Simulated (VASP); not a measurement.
# CuO (C2/c) in VASP: further runs, part 2 of 2

VASP 6.6.1. Earlier steps stand in the parts before.

### Step 4. Single point, PBEsol (11.73 Å³/atom)

This run uses another cell than the first one, of 11.73 Å³/atom.

The input, INCAR:

```
PREC = Accurate
ENCUT = 520
EDIFF = 1E-6
ISMEAR = 0
SIGMA = 0.1
LREAL = F
LASPH = T
NELM = 100
ALGO = Normal
ISIF = 2
LWAVE = F
LCHARG = F
GGA = PS
NBANDS = 25
```

The input, KPOINTS:

```
Automatic mesh
0
Gamma
  14 14 8
```

The input, POSCAR:

```
CuO
1.0
    3.0227426188     -0.0200339157     -0.0049481009
    0.0209842999      3.0227361768     -0.0049442898
    0.0091215819      0.0089922062      5.1345273531
Cu O
2 2
Direct
    0.5000000000      0.0000000000      0.5000000000
    0.0000000000      0.5000000000      0.0000000000
    0.0000423005      0.9999576995      0.2500000000
    0.9999576995      0.0000423005      0.7500000000
```

Potentials or basis: VASP PAW PBE potentials, release 64 (Cu, O).

On the command line:

```
$ cat potpaw_PBE.64/Cu/POTCAR potpaw_PBE.64/O/POTCAR > POTCAR
$ mpirun -np 1 vasp_std > vasp.out
```

Wall time 5.1 min (1 thread of Intel Xeon Platinum 8259CL at 2.50GHz (Skylake/Cascade Lake), shared host); peak memory 0.49 GiB.

The run converged. Its results:

- Free energy: -21.3288 eV
- Pressure: -11.6 GPa
- Band gap on the k mesh: zero (bands 17 and 18 overlap by 1.24 eV)

Stress tensor (GPa, compression positive):
```
-11.67   0.00   0.00
  0.00 -11.67   0.00
  0.00   0.00 -11.46
```

Levels at points of the mesh, in eV from the Fermi level:
```
           k point  band 15  band 16  band 17  band 18  band 19  band 20
(0.00, 0.00, 0.00)    -2.06    -1.70     0.66     0.66     1.20     5.85
(0.50, 0.00, 0.00)    -1.49    -1.42     0.21     0.47     3.87     5.56
(0.50, 0.50, 0.00)    -1.61    -1.17    -1.17     1.04     2.09     7.22
(0.00, 0.00, 0.50)    -1.49    -1.49     0.12     0.12     3.24     3.24
(0.50, 0.00, 0.50)    -1.91    -1.75    -0.24     0.66     4.32     5.65
(0.50, 0.50, 0.50)    -1.38    -1.38    -0.58    -0.58     3.95     3.95
```

Caveat: the cell stands under tension; the PAW data sets were made with another functional, which shifts forces and pressure a little; semilocal functionals often make such compounds metallic where correlation or magnetic order opens a gap, which also shifts bond lengths. With open d or f shells a metallic result of PBEsol can be an artefact of self-interaction; +U or a hybrid may open a gap.

### Step 5. Relaxation of shape and atoms at fixed volume, PBEsol (10.02 Å³/atom)

This run uses another cell than the first one, of 10.02 Å³/atom.

The input, INCAR:

```
PREC     = Accurate       # precision mode
ENCUT    = 600            # plane-wave cutoff, eV
EDIFF    = 1E-7           # SCF threshold, eV
ISMEAR   = 0              # smearing method
SIGMA    = 0.1            # smearing width, eV
LREAL    = F              # projectors in reciprocal space
LASPH    = T              # aspherical terms in the spheres
NELM     = 120            # most SCF steps
ALGO     = Normal         # electronic algorithm
ISIF     = 4              # what is computed and relaxed
LWAVE    = F              # write WAVECAR
LCHARG   = F              # write CHGCAR
GGA      = PS             # functional
IBRION   = 2              # ionic algorithm
NSW      = 50             # ionic steps
EDIFFG   = -0.01          # ionic threshold
GGA_COMPAT= F            
NELMIN   = 4
```

KPOINTS is that of step 4.

The input, POSCAR:

```
CuO
1.0
    2.8224243182     -0.0157939260     -0.0039667401
    0.0225057437      2.8223794618     -0.0039448696
    0.0100190086      0.0099081379      5.0326884659
Cu O
2 2
Direct
    0.5000000000      0.0000000000      0.5000000000
    0.0000000000      0.5000000000      0.0000000000
    0.0002439839      0.9997506801      0.2500004048
    0.9997560161      0.0002493199      0.7499995952
```

On the command line:

```
$ cat potpaw_PBE.64/Cu/POTCAR potpaw_PBE.64/O/POTCAR > POTCAR
$ mpirun -np 1 vasp_std > vasp.out
```

Wall time 19 min (1 thread of Oxide Virtual Turin-like, shared host); peak memory 0.44 GiB.

Results (log left out):

```
Free energy               : -21.3912 eV
Energy gained by relaxing : 1.4 meV/atom
Ionic steps               : 3
Pressure after relaxing   : 11.3 GPa
Band gap on the k mesh    : zero (bands 17 and 18 overlap by 1.20 eV)
```

Step by step:
```
step  energy change (eV)  largest force (eV/Å)  pressure (GPa)  volume (Å³)
   1              0.0000                0.0006           12.47        40.09
   2             -0.0041                0.0005           11.88        40.09
   3             -0.0056                0.0003           11.26        40.09
```

Final structure:
```cif
data_structure
_symmetry_space_group_name_H-M 'P 1'
_symmetry_Int_Tables_number 1
_cell_length_a 2.8033
_cell_length_b 2.8033
_cell_length_c 5.1016
_cell_angle_alpha 89.965
_cell_angle_beta 89.966
_cell_angle_gamma 89.860
_cell_volume 40.09
loop_
_atom_site_label
_atom_site_type_symbol
_atom_site_fract_x
_atom_site_fract_y
_atom_site_fract_z
_atom_site_occupancy
Cu1 Cu 0.50000 0.00000 0.50000 1
Cu2 Cu 0.00000 0.50000 0.00000 1
O1 O 0.00026 0.99973 0.25000 1
O2 O 0.99974 0.00027 0.75000 1
```

Levels at points of the mesh, in eV from the Fermi level:
```tsv
k point	band 13	band 14	band 15	band 16	band 17	band 18	band 19	band 20	band 21
(0.00, 0.00, 0.00)	-2.72	-2.66	-2.57	-2.28	0.69	0.70	1.63	6.17	7.57
(0.50, 0.00, 0.00)	-2.46	-2.16	-1.75	-1.67	0.23	0.44	3.19	6.25	6.86
(0.50, 0.50, 0.00)	-2.57	-2.57	-1.69	-1.27	-1.27	1.27	1.80	7.05	10.24
(0.00, 0.00, 0.50)	-2.61	-2.61	-1.69	-1.69	0.04	0.04	3.72	3.72	11.71
(0.50, 0.00, 0.50)	-2.69	-2.65	-2.22	-2.00	-0.08	0.71	4.05	6.16	8.42
(0.50, 0.50, 0.50)	-2.25	-2.25	-1.52	-1.52	-0.47	-0.47	3.76	3.76	11.49
```

Caveat: the PAW data sets were made with another functional, which shifts forces and pressure a little; semilocal functionals often make such compounds metallic where correlation or magnetic order opens a gap, which also shifts bond lengths. With open d or f shells a metallic result of PBEsol can be an artefact of self-interaction; +U or a hybrid may open a gap.

### Step 6. Relaxation of shape and atoms at fixed volume, PBEsol (10.98 Å³/atom)

This run uses another cell than the first one, of 10.98 Å³/atom.

The input, INCAR:

```
  PREC = Accurate
  ENCUT = 600
  EDIFF = 1E-7
  ISMEAR = 0
  SIGMA = 0.1
  LREAL = F
  LASPH = T
  NELM = 120
  ALGO = Normal
  ISIF = 4
  LWAVE = F
  LCHARG = F
  GGA = PS
  IBRION = 2
  NSW = 50
  EDIFFG = -0.01
  GGA_COMPAT = F
  NELMIN = 4
  KPAR = 4
```

The input, KPOINTS:

```
regular mesh
0
Gamma
  14 14 8
```

The input, POSCAR:

```
CuO
1.0
    2.9226716841     -0.0156172109     -0.0040135931
    0.0240425440      2.9225821801     -0.0039890596
    0.0104491139      0.0103370556      5.1428121232
Cu O
2 2
Direct
    0.5000000000      0.0000000000      0.5000000000
    0.0000000000      0.5000000000      0.0000000000
    0.0002557345      0.9997387060      0.2500003705
    0.9997442655      0.0002612940      0.7499996295
```

Potentials or basis: VASP PAW PBE potentials, release 64 (Cu, O).

On the command line:

```
$ cat potpaw_PBE.64/Cu/POTCAR potpaw_PBE.64/O/POTCAR > POTCAR
$ mpirun -np 4 vasp_std > vasp.out
```

OUTCAR:

```text
PREC = Accurate
   ENCUT = 600
   EDIFF = 1E-7
   ISMEAR = 0
   LREAL = F
   LASPH = T
   NELM = 120
   ISIF = 4
   GGA = PS
   IBRION = 2
   NSW = 50
   EDIFFG = -0.01
   NELMIN = 4

 ion  position               nearest neighbor table
   1  0.500  0.000  0.500-   3 1.95   4 1.95   4 1.95   3 1.95
   2  0.000  0.500  0.000-   4 1.95   3 1.95   4 1.95   3 1.95
   3  0.000  1.000  0.250-   2 1.95   1 1.95   2 1.95   1 1.95
   4  1.000  0.000  0.750-   2 1.95   1 1.95   2 1.95   1 1.95

  LATTYP: Found a base centered monoclinic cell.
 ALAT       =     4.1392794200
 B/A-ratio  =     0.9971194163
 C/A-ratio  =     1.5956098937
 COS(beta)  =    -0.6274396066

  Lattice vectors:

 A1 = (  -2.9226716841,   0.0156172109,   0.0040135931)
 A2 = (  -0.0240425440,  -2.9225821801,   0.0039890596)
 A3 = (   2.9571633420,   2.9173020248,   5.1348094705)

Analysis of symmetry for initial positions (statically):
=====================================================================
 Subroutine PRICEL returns:
 Original cell was already a primitive cell.

 Routine SETGRP: Setting up the symmetry group for a
 base centered monoclinic supercell.

 Subroutine GETGRP returns: Found  4 space group operations
 (whereof  2 operations were pure point group operations)
 out of a pool of  4 trial point group operations.

The static configuration has the point symmetry S_2 .
 The point group associated with its full space group is C_2h.

Analysis of symmetry for dynamics (positions and initial velocities):
=====================================================================
 Subroutine PRICEL returns:
 Original cell was already a primitive cell.

 Routine SETGRP: Setting up the symmetry group for a
 base centered monoclinic supercell.

[... 132 lines left out ...]
  Thomas-Fermi vector in A             =   2.614225
   LORBIT       =      0    0 simple, 1 ext, 2 COOP (PROOUT), +10 PAW based schemes
   GGA     = PS    functional components
   LHFCALC =     F    Hartree Fock is set to
   AEXX    =    0.0000 exact exchange contribution
   IVDW    =     0    specifies the selected vdW correction
   LEPSILON=     F    determine dielectric tensor
   LRPA    =     F    only Hartree local field effects (RPA)
 conjugate gradient relaxation of ions
 non-spin polarized calculation
 Gauss-broadening in eV      SIGMA  =   0.10
  energy-cutoff  :      600.00
  volume of cell :       43.93
 maximum number of plane-waves:      1504
   NGX = 11   NGY = 11   NGZ = 21

--------------------------------------- Ionic step        1  -------------------------------------------

 number of electron      33.9999961 magnetization

 Free energy of the ion-electron system (eV)
  ---------------------------------------------------
  ext. energy  EPLUGINS =         0.00000000
  ---------------------------------------------------
  free energy    TOTEN  =       -21.47430275 eV

  energy without entropy =      -21.46143958  energy(sigma->0) =      -21.46787116

------------------------ aborting loop because EDIFF is reached ----------------------------------------

  FORCE on cell =-STRESS in cart. coord.  units (eV):
  Direction    XX          YY          ZZ          XY          YZ          ZX
  --------------------------------------------------------------------------------------
  -------------------------------------------------------------------------------------
  Total       -1.0143112     -1.0141148     -1.4269288     -0.0064113     -0.0025498     -0.0025645
  in kB      -36.9924343    -36.9852712    -52.0407997     -0.2338241     -0.0929931     -0.0935290
  external PRESSURE =     -42.0061684 kB  Pullay stress =       0.0000000 kB
[... 101 lines left out ...]
--------------------------------------- Ionic step        4  -------------------------------------------

 number of electron      33.9999961 magnetization

 Free energy of the ion-electron system (eV)
  ---------------------------------------------------
  ext. energy  EPLUGINS =         0.00000000
  ---------------------------------------------------
  free energy    TOTEN  =       -21.47563832 eV

  energy without entropy =      -21.46289250  energy(sigma->0) =      -21.46926541

 E-fermi :   4.8527     XC(G=0): -11.6377

 val. band max:        4.8499577325   @ k =   0.4286   0.4286   0.3750
 cond. band min:       4.8557719267   @ k =  -0.3571   0.0000   0.1250
 fundamental gap:      0.0058141942
 Fermi energy:         4.8527166277

 k-point     1 :       0.0000    0.0000    0.0000
  band No.  band energies     occupation
      1     -14.9883      2.00000
      2     -13.6005      2.00000
      3      -3.4260      2.00000
      4      -0.7003      2.00000
      5      -0.6948      2.00000
      6       1.0406      2.00000
[... 565 lines left out ...]
     20      10.3190      0.00000
     21      13.6051      0.00000

 [... further k-points ...]

------------------------ aborting loop because EDIFF is reached ----------------------------------------

  FORCE on cell =-STRESS in cart. coord.  units (eV):
  Direction    XX          YY          ZZ          XY          YZ          ZX
  --------------------------------------------------------------------------------------
  -------------------------------------------------------------------------------------
  Total       -1.0363136     -1.0361260     -1.0383943     -0.0061080     -0.0007702     -0.0007637
  in kB      -37.7948721    -37.7880308    -37.8707551     -0.2227608     -0.0280897     -0.0278541
  external PRESSURE =     -37.8178860 kB  Pullay stress =       0.0000000 kB
[... 19 lines left out ...]
  FREE ENERGIE OF THE ION-ELECTRON SYSTEM (eV)
  ---------------------------------------------------
  free  energy   TOTEN  =       -21.4756383209 eV

  energy  without entropy=      -21.4628925020  energy(sigma->0) =      -21.46926541

 reached required accuracy - stopping structural energy minimisation
```

OSZICAR:

```text
N       E                     dE             d eps       ncg     rms          rms(c)
DAV:   1     0.321099002267E+03    0.32110E+03   -0.18383E+04 18210   0.278E+03
DAV:   2     0.216689577976E+02   -0.29943E+03   -0.28519E+03 18309   0.459E+02
[... 36 lines left out ...]
DAV:   1    -0.214760785966E+02   -0.50290E-03   -0.24992E-02 18386   0.153E+00    0.166E-01
DAV:   2    -0.214757951703E+02    0.28343E-03   -0.49052E-04 26606   0.387E-01    0.979E-02
DAV:   3    -0.214756381368E+02    0.15703E-03   -0.11770E-04 29349   0.274E-01    0.956E-03
DAV:   4    -0.214756384815E+02   -0.34469E-06   -0.16328E-05 23541   0.471E-02    0.459E-03
DAV:   5    -0.214756383966E+02    0.84896E-07   -0.10292E-06 24509   0.377E-02    0.319E-03
DAV:   6    -0.214756383209E+02    0.75725E-07   -0.30222E-07 15528   0.155E-02
   4 F= -.21475638E+02 E0= -.21469265E+02  d E =-.133557E-02
```

CONTCAR:

```text
CuO
   1.00000000000000
     2.9322752725691426   -0.0161146318706323   -0.0041649020755083
     0.0236754920389399    2.9321930869364219   -0.0041416750431348
     0.0101673112046412    0.0100571464420547    5.1091647457605589
  Cu              O
     2     2
Direct
     0.5000000000000000    0.0000000000000000    0.5000000000000000
     0.0000000000000000    0.5000000000000000    0.0000000000000000
     0.0002436490235236    0.9997507914758538    0.2500003705003079
     0.9997563509764764    0.0002492085241464    0.7499996294996921

  0.00000000E+00  0.00000000E+00  0.00000000E+00
  0.00000000E+00  0.00000000E+00  0.00000000E+00
  0.00000000E+00  0.00000000E+00  0.00000000E+00
  0.00000000E+00  0.00000000E+00  0.00000000E+00
```

Wall time 5.8 min (4 MPI ranks of Oxide Virtual Turin-like, shared host); peak memory 0.5 GiB.

What came out:

```
Free energy               : -21.4756 eV
Energy gained by relaxing : 0.3 meV/atom
Ionic steps               : 4
Pressure after relaxing   : -3.8 GPa
Band gap on the k mesh    : zero (bands 17 and 18 overlap by 1.22 eV)
```

Step by step:
| step | energy change (eV) | largest force (eV/Å) | pressure (GPa) | volume (Å³) |
| --- | --- | --- | --- | --- |
| 1 | 0.0000 | 0.0005 | -4.20 | 43.93 |
| 2 | -0.0010 | 0.0007 | -3.97 | 43.93 |
| 3 | -0.0013 | 0.0009 | -3.68 | 43.93 |
| 4 | -0.0013 | 0.0008 | -3.78 | 43.93 |

Final structure:
```
CELL_PARAMETERS angstrom
2.93228 -0.01611 -0.00416
0.02368 2.93219 -0.00414
0.01017 0.01006 5.10916
ATOMIC_POSITIONS crystal
Cu 0.50000 0.00000 0.50000
Cu 0.00000 0.50000 0.00000
O 0.00024 0.99975 0.25000
O 0.99976 0.00025 0.75000
```

Caveat: the PAW data sets were made with another functional, which shifts forces and pressure a little; semilocal functionals often make such compounds metallic where correlation or magnetic order opens a gap, which also shifts bond lengths. With open d or f shells a metallic result of PBEsol can be an artefact of self-interaction; +U or a hybrid may open a gap.

### Step 7. Summary

| task | potentials or basis | cell | k mesh | cutoff (eV) | smearing | gap on the mesh (eV) | pressure (GPa) |
| --- | --- | --- | --- | --- | --- | --- | --- |
| single point | VASP PAW PBE potentials, release 64 (Cu, O) | a = 2.894, b = 2.894, c = 5.092 Å, angles 90.0, 90.0, 89.8°, 4 atoms, atomic positions A | 16 × 16 × 10 | 520 | gaussian 0.15 eV | none | 0.8 |
| single point | VASP PAW PBE potentials, release 64 (Cu_sv_GW, O) | a = 2.894, b = 2.894, c = 5.092 Å, angles 90.0, 90.0, 89.8°, 4 atoms, atomic positions A | 14 × 14 × 8 | 820 | gaussian 0.1 eV | none | -0.8 |
| single point | VASP PAW PBE potentials, release 64 (Cu, O) | a = 3.023, b = 3.023, c = 5.135 Å, 4 atoms, atomic positions B | 14 × 14 × 8 | 520 | gaussian 0.1 eV | none | -11.6 |
| relaxation of shape and atoms at fixed volume | VASP PAW PBE potentials, release 64 (Cu, O) | relaxed from a = 2.822, b = 2.822, c = 5.033 Å, angles 90.0, 90.0, 89.9°, 4 atoms, atomic positions A | 14 × 14 × 8 | 600 | gaussian 0.1 eV | none | 11.3 |
| relaxation of shape and atoms at fixed volume | VASP PAW PBE potentials, release 64 (Cu, O) | relaxed from a = 2.923, b = 2.923, c = 5.143 Å, angles 90.0, 90.0, 89.8°, 4 atoms, atomic positions A | 14 × 14 × 8 | 600 | gaussian 0.1 eV | none | -3.8 |

Alike in all rows: level PBEsol; no spin polarisation.

Caveats: the PAW data sets were made with another functional, which shifts forces and pressure a little; semilocal functionals often make such compounds metallic where correlation or magnetic order opens a gap, which also shifts bond lengths; the cell stands under tension (at least some runs).

Absolute energies hang on the potentials; compare differences alone.
